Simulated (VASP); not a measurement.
# MnAs (P6_3/mmc) in VASP: a series of runs

MnAs is run at these levels: PBE-based screened hybrid with 25 % exact exchange, PBEsol; tasks: single point.

Program: VASP 6.6.1. These are calculated values, not measurements. Logs are shortened: lines on timing, memory, paths and dates and some standing lists are left out, and cuts for length are marked.

### 1 The cell of the first run

Symmetry: P6_3/mmc, No. 194, hexagonal system. Conventional cell: a = 3.710 Å, b = 3.710 Å, c = 5.691 Å, α = 90.00°, β = 90.00°, γ = 120.00°. As (site symmetry -6m2) has 6 Mn at 2.57 Å within 3.4 Å. Within 3.4 Å of Mn (site symmetry -3m) lie 6 As at 2.57 Å and 2 Mn at 2.85 Å.

### 2 Single point, PBE-based screened hybrid with 25 % exact exchange, collinear spin, ferromagnetic start

Contents of POSCAR:

```
MnAs
1.0
    3.7100000000      0.0000000000      0.0000000000
   -1.8550000000      3.2129542480      0.0000000000
    0.0000000000      0.0000000000      5.6910000000
As Mn
2 2
Direct
    0.6666666667      0.3333333333      0.7500000000
    0.3333333333      0.6666666667      0.2500000000
    0.0000000000      0.0000000000      0.5000000000
    0.0000000000      0.0000000000      0.0000000000
```

Contents of INCAR.step1:

```
SYSTEM = MnAs
ALGO = Normal
EDIFF = 1E-5
ENCUT = 400
GGA = PE
GGA_COMPAT = .False.
ISIF = 2
ISMEAR = -1
ISPIN = 2
LASPH = .True.
LCHARG = .False.
LMAXMIX = 4
LORBIT = 11
LREAL = .False.
LWAVE = .True.
MAGMOM = 0 0 4 4
NBANDS = 30
NELM = 200
PREC = Accurate
SIGMA = 0.05
```

Contents of INCAR.step2:

```
SYSTEM = MnAs
AEXX = 0.25
ALGO = Normal
EDIFF = 1E-6
ENCUT = 400
GGA = PE
GGA_COMPAT = .False.
HFSCREEN = 0.3
ISIF = 2
ISMEAR = -1
ISPIN = 2
ISTART = 1
LASPH = .True.
LCHARG = .False.
LHFCALC = .True.
LMAXMIX = 4
LORBIT = 11
LREAL = .False.
LWAVE = .False.
MAGMOM = 0 0 4 4
NBANDS = 30
NELM = 200
PREC = Accurate
PRECFOCK = Normal
SIGMA = 0.05
```

Contents of KPOINTS:

```
k-points
0
Gamma
  4 4 3
  0 0 0
```

Potentials or basis: VASP PAW PBE potentials, release 64 (As, Mn_pv).

Run with:

```bash
$ cat potpaw_PBE.64/As/POTCAR potpaw_PBE.64/Mn_pv/POTCAR > POTCAR
$ cp INCAR.step1 INCAR
$ mpirun -np 1 vasp_std > vasp.out
$ cp INCAR.step2 INCAR
$ mpirun -np 1 vasp_std > vasp.out
```

OUTCAR:

```text
SYSTEM = MnAs
   AEXX = 0.25
   EDIFF = 1E-6
   ENCUT = 400
   GGA = PE
   HFSCREEN = 0.3
   ISIF = 2
   ISMEAR = -1
   ISPIN = 2
   ISTART = 1
   LASPH = .True.
   LHFCALC = .True.
   LORBIT = 11
   LREAL = .False.
   NELM = 200
   PREC = Accurate
   PRECFOCK = Normal

 ion  position               nearest neighbor table
   1  0.667  0.333  0.750-   3 2.57   4 2.57   3 2.57   4 2.57   3 2.57   4 2.57
   2  0.333  0.667  0.250-   3 2.57   4 2.57   3 2.57   4 2.57   3 2.57   4 2.57
   3  0.000  0.000  0.500-   1 2.57   2 2.57   2 2.57   1 2.57   1 2.57   2 2.57   4 2.85   4 2.85

   4  0.000  0.000  0.000-   1 2.57   2 2.57   2 2.57   1 2.57   1 2.57   2 2.57   3 2.85   3 2.85

  LATTYP: Found a hexagonal cell.
 ALAT       =     3.7100000000
 C/A-ratio  =     1.5339622642

  Lattice vectors:

 A1 = (   3.7100000000,   0.0000000000,   0.0000000000)
 A2 = (  -1.8550000000,   3.2129542480,   0.0000000000)
 A3 = (   0.0000000000,   0.0000000000,   5.6910000000)

Analysis of symmetry for initial positions (statically):
=====================================================================
 Subroutine PRICEL returns:
 Original cell was already a primitive cell.

 Routine SETGRP: Setting up the symmetry group for a
 hexagonal supercell.

 Subroutine GETGRP returns: Found 24 space group operations
 (whereof 12 operations were pure point group operations)
 out of a pool of 24 trial point group operations.

The static configuration has the point symmetry D_3d.
 The point group associated with its full space group is D_6h.

Analysis of symmetry for dynamics (positions and initial velocities):
=====================================================================
 Subroutine PRICEL returns:
 Original cell was already a primitive cell.

 Routine SETGRP: Setting up the symmetry group for a
 hexagonal supercell.

 Subroutine GETGRP returns: Found 24 space group operations
 (whereof 12 operations were pure point group operations)
 out of a pool of 24 trial point group operations.

The dynamic configuration has the point symmetry D_3d.
 The point group associated with its full space group is D_6h.

Analysis of structural, dynamic, and magnetic symmetry:
=====================================================================
 Subroutine PRICEL returns:
 Original cell was already a primitive cell.

 Routine SETGRP: Setting up the symmetry group for a
 hexagonal supercell.

 Subroutine GETGRP returns: Found 24 space group operations
 (whereof 12 operations were pure point group operations)
 out of a pool of 24 trial point group operations.

The overall configuration has the point symmetry D_3d.
 The point group associated with its full space group is D_6h.

 Subroutine INISYM returns: Found 24 space group operations
 (whereof 12 operations are pure point group operations),
 and found     1 'primitive' translations

----------------------------------------------------------------------------------------

                                     Primitive cell

  volume of cell :      67.8371

  direct lattice vectors                    reciprocal lattice vectors
     3.710000000  0.000000000  0.000000000     0.269541779  0.155620019  0.000000000
    -1.855000000  3.212954248  0.000000000     0.000000000  0.311240037  0.000000000
     0.000000000  0.000000000  5.691000000     0.000000000  0.000000000  0.175716043

  length of vectors
     3.710000000  3.710000000  5.691000000     0.311240037  0.311240037  0.175716043

  position of ions in fractional coordinates (direct lattice)
     0.666666667  0.333333333  0.750000000
     0.333333333  0.666666667  0.250000000
     0.000000000  0.000000000  0.500000000
     0.000000000  0.000000000  0.000000000

  ion indices of the primitive-cell ions
   primitive index   ion index
                 1           1
                 2           2
                 3           3
                 4           4

----------------------------------------------------------------------------------------

 KPOINTS: k-points

Automatic generation of k-mesh.
 Grid dimensions read from file:
 generate k-points for:    4    4    3

 Generating k-lattice:

  Cartesian coordinates                     Fractional coordinates (reciprocal lattice)
     0.067385445  0.038905005  0.000000000     0.250000000 -0.000000000  0.000000000
     0.000000000  0.077810009  0.000000000     0.000000000  0.250000000  0.000000000
     0.000000000  0.000000000  0.058572014     0.000000000  0.000000000  0.333333333

  Length of vectors
     0.077810009  0.077810009  0.058572014

  Shift w.r.t. Gamma in fractional coordinates (k-lattice)
     0.000000000  0.000000000  0.000000000

 Subroutine IBZKPT returns following result:
 ===========================================

 Found      8 irreducible k-points:

 Following reciprocal coordinates:
            Coordinates               Weight
  0.000000  0.000000  0.000000      1.000000
  0.250000  0.000000  0.000000      6.000000
  0.500000  0.000000  0.000000      3.000000
  0.250000  0.250000  0.000000      6.000000
  0.000000  0.000000  0.333333      2.000000
  0.250000  0.000000  0.333333     12.000000
  0.500000  0.000000  0.333333      6.000000
  0.250000  0.250000  0.333333     12.000000
   k-points           NKPTS =      8   k-points in BZ     NKDIM =     48   number of bands    NBANDS=     30
   number of dos      NEDOS =    301   number of ions     NIONS =      4
   total plane-waves  NPLWV =  23040
   dimension x,y,z NGX =    24 NGY =   24 NGZ =   40
   dimension x,y,z NGXF=    48 NGYF=   48 NGZF=   80
   ions per type =               2   2
   NGX,Y,Z   is equivalent  to a cutoff of  10.75, 10.75, 11.68 a.u.
   NGXF,Y,Z  is equivalent  to a cutoff of  21.51, 21.51, 23.37 a.u.
 SYSTEM =  MnAs
   PREC   = accura    normal or accurate (medium, high low for compatibility)
   ISTART =      1    job   : 0-new  1-cont  2-samecut
   ICHARG =      0    charge: 1-file 2-atom 10-const
   ISPIN  =      2    spin polarized calculation?
   LNONCOLLINEAR =      F non collinear calculations
   LSORBIT =      F    spin-orbit coupling
   LASPH  =      T    aspherical Exc in radial PAW
   ENCUT  =  400.0 eV  29.40 Ry    5.42 a.u.   6.05  6.05  9.28*2*pi/ulx,y,z
   NELM   =    200;   NELMIN=  2; NELMDL=  0     # of ELM steps
   EDIFF  = 0.1E-05   stopping-criterion for ELM
   LREAL  =      F    real-space projection
   EDIFFG = 0.1E-04   stopping-criterion for IOM
   NSW    =      0    number of steps for IOM
   IBRION =     -1    ionic relax: 0-MD 1-quasi-New 2-CG
   NFREE  =      0    steps in history (QN), initial steepest desc. (CG)
   ISIF   =      2    stress and relaxation
   ISYM   =      3    0-nonsym 1-usesym 2-fastsym
   POTIM  = 0.5000    time-step for ionic-motion
   TEBEG  =    0.0;   TEEND  =   0.0 temperature during run
   PSTRESS=    0.0 pullay stress
   NELECT =      36.0000    total number of electrons
   NUPDOWN=      -1.0000    fix difference up-down
   EMIN   =  10.00;   EMAX   =-10.00  energy-range for DOS
   EFERMI =   0.00;   METHOD = LEGACY
   ISMEAR =    -1;   SIGMA  =   0.05  broadening in eV -4-tet -1-fermi 0-gaus
   EFERMI_NEDOS =   21; number of points for ismear=-14 and -15
   IALGO  =     38    algorithm
   IMIX   =      1    mixing-type and parameters
     AMIX     =   0.40;   BMIX     =  1.00
     AMIX_MAG =   1.60;   BMIX_MAG =  1.00
  volume/ion in A,a.u.               =      16.96       114.45
  Fermi-wavevector in a.u.,A,eV,Ry     =   1.325419  2.504679 23.901852  1.756737
  Thomas-Fermi vector in A             =   2.454882
   LORBIT       =     11    0 simple, 1 ext, 2 COOP (PROOUT), +10 PAW based schemes
   GGA     = PE    functional components
   LHFCALC =     T    Hartree Fock is set to
   PRECFOCK=normal    Normal, Fast or Accurate (Low or Medium for compatibility)
   ENCUT4O =  -1.0   cutoff for four orbital integrals eV
   NKREDX  =     1    reduce k-point grid by
   NKREDY  =     1    reduce k-point grid by
   NKREDZ  =     1    reduce k-point grid by
   AEXX    =    0.2500 exact exchange contribution
   HFSCREEN=    0.3000 screening length (either q_TF or 0.3 A-1)
   HFSCREENC=   0.3000 screening length for correlation (either q_TF or 0.3 A-1)
   ENCUTFOCK=  -1.0 apply spherical cutoff to Coloumb kernel
   IVDW    =     0    specifies the selected vdW correction
   LEPSILON=     F    determine dielectric tensor
   LRPA    =     F    only Hartree local field effects (RPA)
 spin polarized calculation
  energy-cutoff  :      400.00
  volume of cell :       67.84
 maximum number of plane-waves:      1240
  NGX = 20; NGY = 20; NGZ = 30

 number of electron      36.0000045 magnetization       7.9464447

 Free energy of the ion-electron system (eV)
  ---------------------------------------------------
  ext. energy  EPLUGINS =         0.00000000
  ---------------------------------------------------
  free energy    TOTEN  =       -37.38254565 eV

  energy without entropy =      -37.37710780  energy(sigma->0) =      -37.37982672

 E-fermi :   6.9240     XC(G=0):  -9.3249

 val. band max:        6.7351994777   @ k =   0.2500   0.0000   0.3333
 cond. band min:       6.9478409913   @ k =   0.0000   0.0000   0.0000
 fundamental gap:      0.2126415136
 Fermi energy:         6.9240439487

 spin component 1

 k-point     1 :       0.0000    0.0000    0.0000
  band No.  band energies     occupation
      1     -48.1241      1.00000
      2     -48.1042      1.00000
      3     -48.1042      1.00000
      4     -48.0936      1.00000
      5     -48.0936      1.00000
      6     -48.0227      1.00000
[... 22 lines left out ...]
     29      17.2413      0.00000
     30      17.2413      0.00000

 k-point     2 :       0.2500    0.0000    0.0000
  band No.  band energies     occupation
      1     -48.1239      1.00000
      2     -48.1075      1.00000
      3     -48.1049      1.00000
      4     -48.0971      1.00000
      5     -48.0947      1.00000
      6     -48.0213      1.00000
[... 190 lines left out ...]
 k-point     8 :       0.2500    0.2500    0.3333
  band No.  band energies     occupation
      1     -48.1070      1.00000
      2     -48.1047      1.00000
      3     -48.1020      1.00000
      4     -48.0993      1.00000
      5     -48.0974      1.00000
      6     -48.0462      1.00000
[... 22 lines left out ...]
     29      15.7173      0.00000
     30      16.1911      0.00000
 Fermi energy:         6.9240439487

 spin component 2

 k-point     1 :       0.0000    0.0000    0.0000
  band No.  band energies     occupation
      1     -42.1611      1.00000
      2     -42.1125      1.00000
      3     -42.1125      1.00000
      4     -42.0965      1.00000
      5     -42.0965      1.00000
      6     -42.0322      1.00000
[... 22 lines left out ...]
     29      18.3665      0.00000
     30      18.4571      0.00000

 k-point     2 :       0.2500    0.0000    0.0000
  band No.  band energies     occupation
      1     -42.1608      1.00000
      2     -42.1206      1.00000
      3     -42.1150      1.00000
      4     -42.1043      1.00000
      5     -42.0982      1.00000
      6     -42.0311      1.00000
[... 190 lines left out ...]
 k-point     8 :       0.2500    0.2500    0.3333
  band No.  band energies     occupation
      1     -42.1277      1.00000
      2     -42.1218      1.00000
      3     -42.1164      1.00000
      4     -42.1132      1.00000
      5     -42.1072      1.00000
      6     -42.0631      1.00000
[... 22 lines left out ...]
     29      16.5099      0.00000
     30      17.1441      0.00000

------------------------ aborting loop because EDIFF is reached ----------------------------------------

  FORCE on cell =-STRESS in cart. coord.  units (eV):
  Direction    XX          YY          ZZ          XY          YZ          ZX
  --------------------------------------------------------------------------------------
  -------------------------------------------------------------------------------------
  Total        3.6373846      3.6373846      3.7020575      0.0000000      0.0000000      0.0000000
  in kB       85.9078343     85.9078343     87.4352798      0.0000000      0.0000000      0.0000000
  external PRESSURE =      86.4169828 kB  Pullay stress =       0.0000000 kB

 VOLUME and BASIS-vectors are now :
 -----------------------------------------------------------------------------
  energy-cutoff  :      400.00
  volume of cell :       67.84
      direct lattice vectors                 reciprocal lattice vectors
     3.710000000  0.000000000  0.000000000     0.269541779  0.155620019  0.000000000
    -1.855000000  3.212954248  0.000000000     0.000000000  0.311240037  0.000000000
     0.000000000  0.000000000  5.691000000     0.000000000  0.000000000  0.175716043

 POSITION                                       TOTAL-FORCE (eV/Angst)
 -----------------------------------------------------------------------------------
      1.85500      1.07098      4.26825         0.000000      0.000000      0.000000
     -0.00000      2.14197      1.42275        -0.000000     -0.000000     -0.000000
      0.00000      0.00000      2.84550        -0.000000     -0.000000      0.000000
      0.00000      0.00000      0.00000        -0.000000     -0.000000      0.000000
 -----------------------------------------------------------------------------------
    total drift:                               -0.000003     -0.000001     -0.000002

  FREE ENERGIE OF THE ION-ELECTRON SYSTEM (eV)
  ---------------------------------------------------
  free  energy   TOTEN  =       -37.3825456458 eV

  energy  without entropy=      -37.3771078022  energy(sigma->0) =      -37.37982672

 total charge

# of ion       s       p       d       tot
------------------------------------------
    1        1.266   1.598   0.039   2.902
    2        1.266   1.598   0.039   2.902
    3        0.292   6.270   4.946  11.508
    4        0.292   6.270   4.946  11.508
--------------------------------------------------
tot          3.116  15.734   9.970  28.821

 magnetization (x)

# of ion       s       p       d       tot
------------------------------------------
    1        0.027  -0.227   0.011  -0.189
    2        0.027  -0.227   0.011  -0.189
    3        0.043   0.039   4.003   4.085
    4        0.043   0.039   4.003   4.085
--------------------------------------------------
tot          0.141  -0.376   8.027   7.792
```

It took 1.9 h on 1 thread of AMD EPYC 7R13, shared host; peak memory 0.31 GiB.

What came out:

```
Free energy                                           : -37.3825 eV
Pressure                                              : 8.6 GPa
Net moment                                            : 7.95 μB per cell
Site moments                                          : As -0.19; Mn +4.08 μB
Valence electrons inside the program's atomic spheres : As 2.90; Mn 11.51
```

Caveat: the k points lie up to 0.49 Å⁻¹ apart; the PAW data sets were made with another functional, which shifts forces and pressure a little; the run started ferromagnetic, and an antiferromagnetic order may lie lower in energy.

[end of part 1 of 2]
